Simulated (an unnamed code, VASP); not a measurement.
## CuO: VASP beside the unnamed code

```
CELL_PARAMETERS angstrom
2.37550 -1.73595 0.00000
2.37550 1.73595 0.00000
-0.87187 0.00000 5.12602
ATOMIC_POSITIONS crystal
Cu 0.00320 0.49680 0.00000
Cu 0.49680 0.00320 0.50000
O 0.57140 0.40560 0.25370
O 0.40560 0.57140 0.75370
```

Alike in both runs: task single point; functional PBE; k mesh 10 × 10 × 5; occupations fermi-dirac, width 0.05 eV; no spin polarisation.

|  | VASP | unnamed code |
| --- | --- | --- |
| version | VASP 6.6.1 | unnamed code |
| potentials or method | VASP PAW PBE potentials, release 64 (Cu_sv_GW, O) | unnamed-code PAW soft_1 |
| plane-wave cutoff (eV) | 820 | 420 |
| valence electrons in the cell | 50 | 50 |

The unnamed code gave:

* gap on the k mesh at the Fermi level (eV): none
* pressure (GPa): -0.9
* traceless stress, the component that is largest in VASP (GPa): 2.39
* rms of the force components (eV/Å): 0.395

Question: What did VASP give for the same quantities?

Answer: gap on the k mesh at the Fermi level (eV): none; pressure (GPa): -1.9; traceless stress, the component that is largest in VASP (GPa): 2.38; rms of the force components (eV/Å): 0.397.

Atom by atom the forces differ by 0.003 eV/Å (rms over components). A gap of «none» marks a metal or a gap that the smearing closes.

Run times:

|  | VASP | unnamed code |
| --- | --- | --- |
| wall time | not given | 10 s |
| run on | 1 core | 1 thread |
| processor | AMD EPYC 7R13 (Zen 3) | Intel Xeon at 2.3 GHz |
| launch command | `mpirun -np 1 vasp_std > vasp.out` | `dft run input.yaml --threads 1 --pin off --max-ram 3584MiB --backend cpu --events-out ev --progress --plain --runs-dir out` |

Each run was timed once on a shared host, so it is rough. A run may also have computed things that aren't shown. The unnamed code was a development build. These times show the scale of the cost.
